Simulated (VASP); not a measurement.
# La2TaO2 (P-3m1) in VASP: notebook

Runs on La2TaO2. Level: PBE. Tasks: relaxation of cell and atoms, single point.

All numbers are computed with VASP 6.6.1; they aren't measurements. Logs are shortened: lines on timing, memory, paths and dates and some standing lists are left out, and cuts for length are marked.

## 1. The cell of the first run

It takes space group P-3m1 (No. 164, trigonal). The conventional cell has a = 3.814 Å, b = 3.814 Å, c = 7.831 Å, α = 90.00°, β = 90.00°, γ = 120.00°. La (site symmetry 3m) has 4 O at 2.67 to 2.76 Å and 3 Ta at 3.07 Å within 3.5 Å. Ta (site symmetry -3m) has 6 O at 2.29 Å and 6 La at 3.07 Å within 3.1 Å. O (site symmetry 3m) has 3 Ta at 2.29 Å and 3 O at 2.53 Å and 4 La at 2.67 to 2.76 Å within 3.0 Å.

The cell was generated, and may not be a known phase.

## 2. Relaxation of cell and atoms, PBE

INCAR

```
SYSTEM = La2TaO2
ALGO = Normal
EDIFF = 1E-7
EDIFFG = -0.01
ENCUT = 600
GGA = PE
IBRION = 2
ISIF = 3
ISMEAR = 0
LASPH = .True.
LCHARG = .False.
LREAL = .False.
LWAVE = .False.
NELM = 100
NSW = 100
PREC = Accurate
SIGMA = 0.1
```

KPOINTS

```
k-points
0
Gamma
  12 12 6
  0 0 0
```

POSCAR

```
La2TaO2
1.0
    3.8143935526      0.0000000000      0.0000000000
   -1.9071967763      3.3033617166      0.0000000000
    0.0000000000      0.0000000000      7.8306523213
La Ta O
2 1 2
Direct
    0.6666666667      0.3333333333      0.2726738478
    0.3333333333      0.6666666667      0.7273261522
    0.0000000000      0.0000000000      0.0000000000
    0.3333333333      0.6666666667      0.0800140696
    0.6666666667      0.3333333333      0.9199859304
```

Potentials or basis: VASP PAW PBE potentials, release 64 (La, Ta_pv, O).

Launch:

```
cat potpaw_PBE.64/La/POTCAR potpaw_PBE.64/Ta_pv/POTCAR potpaw_PBE.64/O/POTCAR > POTCAR
mpirun -np 1 vasp_std > vasp.out
```

OUTCAR:

```text
SYSTEM = La2TaO2
   EDIFF = 1E-7
   EDIFFG = -0.01
   ENCUT = 600
   GGA = PE
   IBRION = 2
   ISIF = 3
   ISMEAR = 0
   LASPH = .True.
   LREAL = .False.
   NELM = 100
   NSW = 100
   PREC = Accurate

 ion  position               nearest neighbor table
   1  0.667  0.333  0.273-   4 2.67   4 2.67   4 2.67   5 2.76   3 3.07   3 3.07   3 3.07
   2  0.333  0.667  0.727-   5 2.67   5 2.67   5 2.67   4 2.76   3 3.07   3 3.07   3 3.07
   3  0.000  0.000  0.000-   4 2.29   5 2.29   5 2.29   4 2.29   5 2.29   4 2.29   1 3.07   2 3.07
                             2 3.07   1 3.07   1 3.07   2 3.07
   4  0.333  0.667  0.080-   3 2.29   3 2.29   3 2.29   1 2.67   1 2.67   1 2.67   2 2.76
   5  0.667  0.333  0.920-   3 2.29   3 2.29   3 2.29   2 2.67   2 2.67   2 2.67   1 2.76

  LATTYP: Found a hexagonal cell.
 ALAT       =     3.8143935526
 C/A-ratio  =     2.0529219687

  Lattice vectors:

 A1 = (   3.8143935526,   0.0000000000,   0.0000000000)
 A2 = (  -1.9071967763,   3.3033617166,   0.0000000000)
 A3 = (   0.0000000000,   0.0000000000,   7.8306523213)

Analysis of symmetry for initial positions (statically):
=====================================================================
 Subroutine PRICEL returns:
 Original cell was already a primitive cell.

 Routine SETGRP: Setting up the symmetry group for a
 hexagonal supercell.

 Subroutine GETGRP returns: Found 12 space group operations
 (whereof 12 operations were pure point group operations)
 out of a pool of 24 trial point group operations.

The static configuration has the point symmetry D_3d.

Analysis of symmetry for dynamics (positions and initial velocities):
=====================================================================
 Subroutine PRICEL returns:
 Original cell was already a primitive cell.

 Routine SETGRP: Setting up the symmetry group for a
 hexagonal supercell.

 Subroutine GETGRP returns: Found 12 space group operations
 (whereof 12 operations were pure point group operations)
 out of a pool of 24 trial point group operations.

The dynamic configuration has the point symmetry D_3d.

 Subroutine INISYM returns: Found 12 space group operations
 (whereof 12 operations are pure point group operations),
 and found     1 'primitive' translations

----------------------------------------------------------------------------------------

                                     Primitive cell
[... 113 lines left out ...]
   EFERMI_NEDOS =   21; number of points for ismear=-14 and -15
   IALGO  =     38    algorithm
   IMIX   =      4    mixing-type and parameters
     AMIX     =   0.40;   BMIX     =  1.00
     AMIX_MAG =   1.60;   BMIX_MAG =  1.00
  volume/ion in A,a.u.               =      19.73       133.17
  Fermi-wavevector in a.u.,A,eV,Ry     =   1.260141  2.381321 21.605444  1.587955
  Thomas-Fermi vector in A             =   2.393666
   LORBIT       =      0    0 simple, 1 ext, 2 COOP (PROOUT), +10 PAW based schemes
   GGA     = PE    functional components
   LHFCALC =     F    Hartree Fock is set to
   AEXX    =    0.0000 exact exchange contribution
   IVDW    =     0    specifies the selected vdW correction
   LEPSILON=     F    determine dielectric tensor
   LRPA    =     F    only Hartree local field effects (RPA)
 conjugate gradient relaxation of ions
 non-spin polarized calculation
 Gauss-broadening in eV      SIGMA  =   0.10
  energy-cutoff  :      600.00
  volume of cell :       98.67
 maximum number of plane-waves:      3349
   NGX = 15   NGY = 15   NGZ = 31

--------------------------------------- Ionic step        1  -------------------------------------------

 number of electron      45.0000008 magnetization

 Free energy of the ion-electron system (eV)
  ---------------------------------------------------
  ext. energy  EPLUGINS =         0.00000000
  ---------------------------------------------------
  free energy    TOTEN  =       -38.90240642 eV

  energy without entropy =      -38.88262245  energy(sigma->0) =      -38.89251444

------------------------ aborting loop because EDIFF is reached ----------------------------------------

  FORCE on cell =-STRESS in cart. coord.  units (eV):
  Direction    XX          YY          ZZ          XY          YZ          ZX
  --------------------------------------------------------------------------------------
  -------------------------------------------------------------------------------------
  Total       -0.1805656     -0.1805656      0.1099499      0.0000000      0.0000000      0.0000000
  in kB       -2.9320140     -2.9320140      1.7853594      0.0000000      0.0000000      0.0000000
  external PRESSURE =      -1.3595562 kB  Pullay stress =       0.0000000 kB
[... 98 lines left out ...]
  FREE ENERGIE OF THE ION-ELECTRON SYSTEM (eV)
  ---------------------------------------------------
  free  energy   TOTEN  =       -38.9036416071 eV

  energy  without entropy=      -38.8839795907  energy(sigma->0) =      -38.89381060

[... ionic steps 4 to 8 ...]

--------------------------------------- Ionic step        9  -------------------------------------------

 number of electron      45.0000010 magnetization

------------------------ aborting loop because EDIFF is reached ----------------------------------------
[... 73 lines left out ...]
--------------------------------------- Ionic step       11  -------------------------------------------

 number of electron      45.0000013 magnetization

 Free energy of the ion-electron system (eV)
  ---------------------------------------------------
  ext. energy  EPLUGINS =         0.00000000
  ---------------------------------------------------
  free energy    TOTEN  =       -38.90500306 eV

  energy without entropy =      -38.88597730  energy(sigma->0) =      -38.89549018

 E-fermi :   8.1918     XC(G=0): -10.6611

 val. band max:        8.1879602768   @ k =   0.3333   0.0000   0.1667
 cond. band min:       8.1950538743   @ k =   0.0833   0.0833   0.1667
 fundamental gap:      0.0070935976
 Fermi energy:         8.1918055857

 k-point     1 :       0.0000    0.0000    0.0000
  band No.  band energies     occupation
      1     -26.8598      2.00000
      2     -26.8598      2.00000
      3     -26.6605      2.00000
      4     -24.4863      2.00000
      5     -24.3814      2.00000
      6     -12.6518      2.00000
[... 709 lines left out ...]
     26       9.9563      0.00000
     27      10.0484      0.00000

 [... further k-points ...]
[... 5 lines left out ...]
  --------------------------------------------------------------------------------------
  -------------------------------------------------------------------------------------
  Total       -0.0289228     -0.0289228     -0.0365641     -0.0000000     -0.0000000      0.0000000
  in kB       -0.4715268     -0.4715268     -0.5961028     -0.0000000     -0.0000000      0.0000000
  external PRESSURE =      -0.5130521 kB  Pullay stress =       0.0000000 kB
[... 20 lines left out ...]
  FREE ENERGIE OF THE ION-ELECTRON SYSTEM (eV)
  ---------------------------------------------------
  free  energy   TOTEN  =       -38.9050030647 eV

  energy  without entropy=      -38.8859773044  energy(sigma->0) =      -38.89549018

 reached required accuracy - stopping structural energy minimisation
```

OSZICAR:

```text
N       E                     dE             d eps       ncg     rms          rms(c)
DAV:   1     0.593797453290E+03    0.59380E+03   -0.20069E+04  5624   0.271E+03
DAV:   2     0.996706121500E+02   -0.49413E+03   -0.48427E+03  7112   0.464E+02
DAV:   3    -0.206389517351E+02   -0.12031E+03   -0.11854E+03  9132   0.227E+02
DAV:   4    -0.410199010771E+02   -0.20381E+02   -0.20074E+02 10030   0.862E+01
[... 115 lines left out ...]
DAV:   4    -0.389050049423E+02    0.30915E-05   -0.36099E-05  9965   0.269E-02    0.522E-03
DAV:   5    -0.389050039838E+02    0.95855E-06   -0.32283E-06  9368   0.100E-02    0.306E-03
DAV:   6    -0.389050032068E+02    0.77696E-06   -0.56681E-07  6713   0.598E-03    0.758E-04
DAV:   7    -0.389050031027E+02    0.10407E-06   -0.10058E-07  3573   0.437E-03    0.267E-04
DAV:   8    -0.389050030647E+02    0.38079E-07   -0.39153E-08  3492   0.390E-03
  11 F= -.38905003E+02 E0= -.38895490E+02  d E =-.796883E-05
```

CONTCAR:

```text
La2TaO2
   1.00000000000000
     3.8004516594931745    0.0000000000000000    0.0000000000000000
    -1.9002258297465873    3.2912876829924569    0.0000000000000000
     0.0000000000000000    0.0000000000000000    7.8567579325774926
  La              Ta              O
     2     1     2
Direct
     0.6666666667000030    0.3333333332999970    0.2736055815973521
     0.3333333332999970    0.6666666667000030    0.7263944184026481
     0.0000000000000000    1.0000000000000000    1.0000000000000000
     0.3333333332999970    0.6666666667000030    0.0831092929076191
     0.6666666667000030    0.3333333332999970    0.9168907070923810

  0.00000000E+00  0.00000000E+00  0.00000000E+00
  0.00000000E+00  0.00000000E+00  0.00000000E+00
  0.00000000E+00  0.00000000E+00  0.00000000E+00
  0.00000000E+00  0.00000000E+00  0.00000000E+00
  0.00000000E+00  0.00000000E+00  0.00000000E+00
```

Run time: 1.7 h. Hardware: 1 thread of Intel Xeon 8259CL, shared host; peak memory 0.53 GiB.

Results:

| Property | Result |
| --- | --- |
| Free energy | -38.9050 eV |
| Relaxed volume | 19.66 Å³/atom |
| Relaxed cell | a = 3.800 Å, b = 3.800 Å, c = 7.857 Å, α = 90.00°, β = 90.00°, γ = 120.00° |
| Space group after relaxing (to 0.1 Å) | P-3m1 (No. 164) |
| Energy gained by relaxing | 0.5 meV/atom |
| Ionic steps | 11 |
| Pressure after relaxing | -0.1 GPa |
| Largest force after relaxing | 0.005 eV/Å |
| Band gap on the k mesh | zero (an odd number of electrons rules out a gap without spin polarisation) |

Forces on the atoms (eV/Å):
```
La   0.000  0.000  0.001
La   0.000  0.000 -0.001
Ta   0.000  0.000  0.000
O    0.000  0.000 -0.005
O    0.000  0.000  0.005
```

The path:
```csv
step,energy change (eV),largest force (eV/Å),pressure (GPa),volume (Å³)
1,0.0000,0.0717,-0.14,98.67
2,-0.0009,0.0680,0.10,98.43
3,-0.0012,0.0647,0.34,98.20
4,-0.0018,0.0536,0.21,98.28
5,-0.0022,0.0248,-0.13,98.49
6,-0.0022,0.0298,-0.07,98.45
7,-0.0023,0.0249,-0.05,98.42
8,-0.0025,0.0105,-0.01,98.31
9,-0.0025,0.0195,0.09,98.09
10,-0.0026,0.0105,0.04,98.22
11,-0.0026,0.0054,-0.05,98.28
```

Final structure:
```xyz
5
Lattice="3.8005 0.0000 0.0000 -1.9002 3.2913 0.0000 0.0000 0.0000 7.8568" Properties=species:S:1:pos:R:3 pbc="T T T"
La    1.9002    1.0971    2.1497
La    0.0000    2.1942    5.7071
Ta   -1.9002    3.2913    7.8568
O     0.0000    2.1942    0.6530
O     1.9002    1.0971    7.2038
```

Levels at points of the mesh, in eV from the Fermi level:
```tsv
k point	band 19	band 20	band 21	band 22	band 23	band 24	band 25	band 26	band 27
(0.00, 0.00, 0.00)	-4.44	-2.20	-1.17	-1.17	-0.56	0.11	1.71	1.92	1.98
(0.50, 0.00, 0.00)	-4.19	-1.98	-0.39	-0.30	-0.24	0.76	1.48	1.63	2.06
(0.00, 0.00, 0.50)	-4.44	-1.31	-1.14	-1.11	-1.11	0.47	1.02	1.95	1.98
(0.50, 0.00, 0.50)	-4.17	-1.91	-0.37	-0.34	-0.06	0.47	0.88	1.69	1.99
```

Caveat: spin-orbit coupling is left out, which moves the levels of the heavy elements.

## 3. Single point, PBE

This run uses another cell than the first one, of 16.96 Å³/atom.

INCAR

```
SYSTEM = La2TaO2
ALGO = Normal
EDIFF = 1E-6
ENCUT = 520
GGA = PE
ISIF = 2
ISMEAR = 0
LASPH = .True.
LCHARG = .False.
LREAL = .False.
LWAVE = .False.
NBANDS = 30
NELM = 60
PREC = Accurate
SIGMA = 0.1
```

KPOINTS

```
k-points
0
Gamma
  6 6 4
  0 0 0
```

POSCAR

```
La2TaO2
1.0
    3.8930067500      0.0000000000      0.0000000000
   -1.9465033800      3.3714427500      0.0000000000
    0.0000000000      0.0000000000      6.4615384100
La Ta O
2 1 2
Direct
    0.6666666700      0.3333333300      0.3910000000
    0.3333333300      0.6666666700      0.6090000000
    0.0000000000      0.0000000000      0.0000000000
    0.3333333300      0.6666666700      0.2490000000
    0.6666666700      0.3333333300      0.7510000000
```

Potentials or basis: VASP PAW PBE potentials, release 64 (La, Ta_pv, O).

Launch:

```
cat potpaw_PBE.64/La/POTCAR potpaw_PBE.64/Ta_pv/POTCAR potpaw_PBE.64/O/POTCAR > POTCAR
mpirun -np 1 vasp_std > vasp.out
```

Run time: 60 s. Hardware: 1 thread of AMD EPYC 9R45 (Zen 5), shared host; peak memory 0.22 GiB.

Results (log left out):

```
Free energy            : -32.3228 eV
Pressure               : 20.0 GPa
Largest force          : 7.199 eV/Å
Band gap on the k mesh : zero (an odd number of electrons rules out a gap without spin polarisation)
```

Forces on the atoms (eV/Å):
```
La   0.000  0.000 -7.199
La   0.000  0.000  7.199
Ta   0.000  0.000  0.000
O    0.000  0.000 -1.517
O    0.000  0.000  1.517
```

Stress tensor (GPa, compression positive):
```
19.20  0.00  0.00
 0.00 19.20  0.00
 0.00  0.00 21.68
```

Levels at points of the mesh, in eV from the Fermi level:
```
           k point  band 20  band 21  band 22  band 23  band 24  band 25  band 26  band 27
(0.00, 0.00, 0.00)    -1.92    -1.08    -1.08    -0.98     1.28     1.28     1.35     1.35
(0.50, 0.00, 0.00)    -1.94    -0.87    -0.43     0.53     0.88     1.03     1.23     1.64
(0.00, 0.00, 0.50)    -0.93    -0.68    -0.29    -0.26    -0.26     0.37     0.37     0.49
(0.50, 0.00, 0.50)    -1.17    -1.03     0.05     0.15     0.88     1.07     1.39     1.82
```

Caveat: the cell stands under pressure; spin-orbit coupling is left out, which moves the levels of the heavy elements; forces of over 1 eV/Å act on the atoms, so gaps and moduli don't describe the material at rest.

## 4. Single point, PBE

INCAR

```
SYSTEM = La2TaO2
PREC = Accurate ; ENCUT = 520
EDIFF = 1E-6 ; ISMEAR = 0
SIGMA = 0.1 ; LREAL = .False.
LASPH = .True. ; NELM = 100
ALGO = Normal ; ISIF = 2
LWAVE = .False. ; LCHARG = .True.
GGA = PE ; LELF = .True.
LVHAR = .True. ; NBANDS = 30
```

KPOINTS

```
regular mesh
0
Gamma
  6 6 4
  0 0 0
```

POSCAR

```
La2TaO2
1.0
    3.8143935526      0.0000000028      0.0000000000
   -1.9071967787      3.3033617152      0.0000000000
    0.0000000000      0.0000000000      7.8306523213
La Ta O
2 1 2
Direct
    0.6666666667      0.3333333333      0.2726738478
    0.3333333333      0.6666666667      0.7273261522
    0.0000000000      0.0000000000      0.0000000000
    0.3333333333      0.6666666667      0.0800140696
    0.6666666667      0.3333333333      0.9199859304
```

Launch:

```
cat potpaw_PBE.64/La/POTCAR potpaw_PBE.64/Ta_pv/POTCAR potpaw_PBE.64/O/POTCAR > POTCAR
mpirun -np 1 vasp_std > vasp.out
```

Run time: 59 s. Hardware: 1 thread of AMD EPYC 9R45 (Zen 5), shared host; peak memory 0.23 GiB.

It converged, with:

```yaml
Free_energy: -38.9102 eV
Pressure: -0.1 GPa
Largest_force: 0.044 eV/Å
Band_gap_on_the_k_mesh: zero (an odd number of electrons rules out a gap without spin polarisation)
```

Forces in eV/Å, atoms in the order of the input:
```
La   0.000  0.000  0.015
La   0.000  0.000 -0.015
Ta   0.000  0.000  0.000
O    0.000  0.000  0.044
O    0.000  0.000 -0.044
```

Stress tensor (GPa, compression positive):
```
-0.22  0.00  0.00
 0.00 -0.22  0.00
 0.00  0.00  0.24
```

Levels at points of the mesh, in eV from the Fermi level:
| k point | band 20 | band 21 | band 22 | band 23 | band 24 | band 25 | band 26 | band 27 |
| --- | --- | --- | --- | --- | --- | --- | --- | --- |
| (0.00, 0.00, 0.00) | -2.16 | -1.12 | -1.12 | -0.53 | 0.18 | 1.77 | 1.99 | 2.03 |
| (0.50, 0.00, 0.00) | -1.90 | -0.35 | -0.23 | -0.23 | 0.85 | 1.54 | 1.70 | 2.12 |
| (0.00, 0.00, 0.50) | -1.25 | -1.09 | -1.06 | -1.06 | 0.56 | 1.09 | 2.01 | 2.03 |
| (0.50, 0.00, 0.50) | -1.85 | -0.33 | -0.30 | -0.01 | 0.61 | 0.93 | 1.76 | 2.04 |

Caveat: spin-orbit coupling is left out, which moves the levels of the heavy elements.

[end of part 1 of 2]

The gap in the log of VASP goes by the Fermi energy; the results here count the filled bands.